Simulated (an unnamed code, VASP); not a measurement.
# NbSiO4 in VASP and in the unnamed code

```
Nb Si O
1.0
     3.38479    0.00000    0.00000
     0.00000    3.38479    0.00000
     0.00000    0.00000    4.88506
Nb Si O
1 1 4
Direct
  0.00000 0.00000 0.50000
  0.50000 0.50000 0.00000
  0.50000 0.00000 0.23791
  0.50000 0.00000 0.76209
  0.00000 0.50000 0.76209
  0.00000 0.50000 0.23791
```

Change from the starting cell: species swapped into the CaSnF4 type (P4/mmm, No. 123).

Alike in both runs: functional PBE; k mesh 6 × 6 × 4; occupations gaussian, width 0.1 eV; no spin polarisation.

The unnamed code relaxed the structure, and its values are those at the end. VASP's run is a single point on that final structure, the one shown.

|  | VASP | unnamed code |
| --- | --- | --- |
| version | VASP 6.6.1 | unnamed code |
| potentials or method | VASP PAW PBE potentials, release 64 (Nb_sv, Si, O) | scalar-relativistic, plane waves, PAW |
| plane-wave cutoff (eV) | 520 | 420 |
| valence electrons in the cell | 41 | 41 |

```csv
,VASP,unnamed code,unnamed code less VASP
gap on the k mesh at the Fermi level (eV),none,none,-
pressure (GPa),0.0,0.0,+0.03
rms of the force components (eV/Å),0.010,0.000,-0.0100
```

A gap of «none» marks a metal or a gap that the smearing closes.

Time and hardware:

- unnamed code: 56 s of wall time on 1 thread of an Intel Xeon at 2.5 GHz (Skylake/Cascade Lake), started by `dft run input.yaml --threads 1 --pin off --max-ram 2560MiB --backend cpu --events-out ev --progress --plain --runs-dir out`.

Each time is that of a single run on a shared host, so it is rough. The unnamed code's time covers its whole relaxation, of 9 steps. The unnamed code was a development build.
